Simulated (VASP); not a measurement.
Input of a VASP 6.6.1 run:

The input INCAR:

```
SYSTEM = Ni
PREC     = Accurate       ! precision mode
ENCUT    = 520            ! plane-wave cutoff, eV
EDIFF    = 1E-6           ! SCF threshold, eV
ISMEAR   = -1             ! smearing method
SIGMA    = 0.05           ! smearing width, eV
LREAL    = .FALSE.        ! projectors in reciprocal space
LASPH    = .TRUE.         ! aspherical terms in the spheres
NELM     = 60             ! most SCF steps
ALGO     = Normal         ! electronic algorithm
ISIF     = 2              ! what is computed and relaxed
LWAVE    = .FALSE.        ! write WAVECAR
LCHARG   = .FALSE.        ! write CHGCAR
GGA      = CA             ! functional
NBANDS   = 11             ! bands
```

Contents of KPOINTS:

```
regular mesh
0
G
  17 17 17
  0 0 0
```

Contents of POSCAR:

```
Ni
1.0
   -1.3554684528      1.3554684528      1.3554684528
    1.3554684528     -1.3554684528      1.3554684528
    1.3554684528      1.3554684528     -1.3554684528
Ni
1
Direct
    0.0000000000      0.0000000000      0.0000000000
```

Potentials or basis: VASP PAW LDA potentials, release 64 (Ni).

The run is started by

```sh
$ cat potpaw_LDA.64/Ni/POTCAR > POTCAR
$ mpirun -np 1 vasp_std > vasp.out
```

Question: What does it give for the band gap on the k mesh?

Answer: Zero (bands 5 and 6 overlap by 1.11 eV).

Question: Estimate the pressure.

Answer: 2.0 GPa.

Caveat: the run has no spin polarisation. Spin polarisation is off, so any magnetic state and its effect on volume and gap are missing.

Run time: the LDA single point behind this took 32 s (wall time) on one MPI rank of Intel Xeon 8259CL. The host was shared, so the time is rough.
